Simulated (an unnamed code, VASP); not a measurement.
Two plane-wave programs on Be3Zn2Se5

```
Be Zn Se
1.0
    -1.90045    1.90045   13.63814
     1.90045   -1.90045   13.63814
     1.90045    1.90045  -13.63814
Be Zn Se
3 2 5
Direct
  0.50000 0.50000 0.00000
  0.70384 0.70384 0.00000
  0.29616 0.29616 0.00000
  0.89798 0.89798 0.00000
  0.10202 0.10202 0.00000
  0.45456 0.95456 0.50000
  0.04544 0.54544 0.50000
  0.65857 0.15857 0.50000
  0.25000 0.75000 0.50000
  0.84143 0.34143 0.50000
```

Alike in both runs: functional PBE; k mesh 6 × 6 × 6; occupations gaussian, width 0.1 eV; no spin polarisation.

The unnamed code relaxed the structure, and its values are those at the end. VASP's run is a single point on that final structure, the one shown.

|  | VASP | unnamed code |
| --- | --- | --- |
| version | VASP 6.6.1 | unnamed code |
| potentials or method | VASP PAW PBE potentials, release 64 (Be, Zn, Se) | scalar-relativistic, plane waves, PAW |
| plane-wave cutoff (eV) | 520 | 420 |
| valence electrons in the cell | 60 | 110 |

The unnamed code gave:

- gap on the k mesh at the Fermi level (eV): 2.47
- least direct gap on the mesh (eV): 2.47
- pressure (GPa): 0.0

Q: Which values does VASP return?

A: gap on the k mesh at the Fermi level (eV): 2.47; least direct gap on the mesh (eV): 2.47; pressure (GPa): 0.2.

The functional is the same, so the differences come from potentials, cutoffs and numerics. VASP's potentials hold 60 valence electrons a cell and the unnamed code's 110, so a difference there can come from the potentials and not from the codes.

Time and hardware:

|  | unnamed code | VASP |
| --- | --- | --- |
| wall time | 91 s | not given |
| run on | 4 threads | 1 core |
| processor | Intel Xeon at 2.5 GHz (Skylake/Cascade Lake) | AMD EPYC 7R13 |
| launch command | `dft run input.yaml --threads 4 --pin off --max-ram 8192MiB --backend cpu --events-out ev --progress --plain --runs-dir out` | `mpirun -np 1 vasp_std > vasp.out` |

Each run was timed once on a host shared with other jobs, which can slow it. The unnamed code's time covers its whole relaxation, of 5 steps. The unnamed code was a development build. These times show the scale of the cost.
